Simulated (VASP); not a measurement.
A run of VASP 6.6.1 is set up as follows.

Contents of INCAR:

```
SYSTEM = Li2Se
PREC = Accurate ; ENCUT = 750
EDIFF = 1E-6 ; ISMEAR = 0
SIGMA = 0.02 ; LREAL = .False.
LASPH = .True. ; NELM = 120
ALGO = Normal ; ISIF = 2
LWAVE = .False. ; LCHARG = .True.
GGA = PS ; LELF = .True.
LVHAR = .True. ; NBANDS = 13
GGA_COMPAT = .False.
```

File KPOINTS:

```
Automatic mesh
0
Gamma
  6 6 6
  0 0 0
```

Contents of POSCAR:

```
Li2Se
1.0
    0.0000000000      3.1715095562      3.1715095562
    3.1715095562      0.0000000000      3.1715095562
    3.1715095562      3.1715095562      0.0000000000
Li Se
2 1
Direct
    0.2500000000      0.2500000000      0.2500000000
    0.7500000000      0.7500000000      0.7500000000
    0.0000000000      0.0000000000      0.0000000000
```

Potentials or basis: VASP PAW PBE potentials, release 64 (Li_sv, Se).

The run is started by

```console
$ cat potpaw_PBE.64/Li_sv/POTCAR potpaw_PBE.64/Se/POTCAR > POTCAR
$ mpirun -np 1 vasp_std > vasp.out
```

(1) Estimate the band gap on the k mesh.

(2) Predict the pressure.

Results:

(1) 2.62 eV.

(2) -4.7 GPa.

Caveat: the cell differs from its parent crystal (K replaced by Li, lengths x 0.829, strained); the cell stands under tension; the PAW data sets were made with another functional, which shifts forces and pressure a little.

Cost: the PBEsol single point behind this (3 atoms in its input) took 22 s of wall time on one MPI rank of AMD EPYC 7R13 (Zen 3). The host was shared with other jobs.
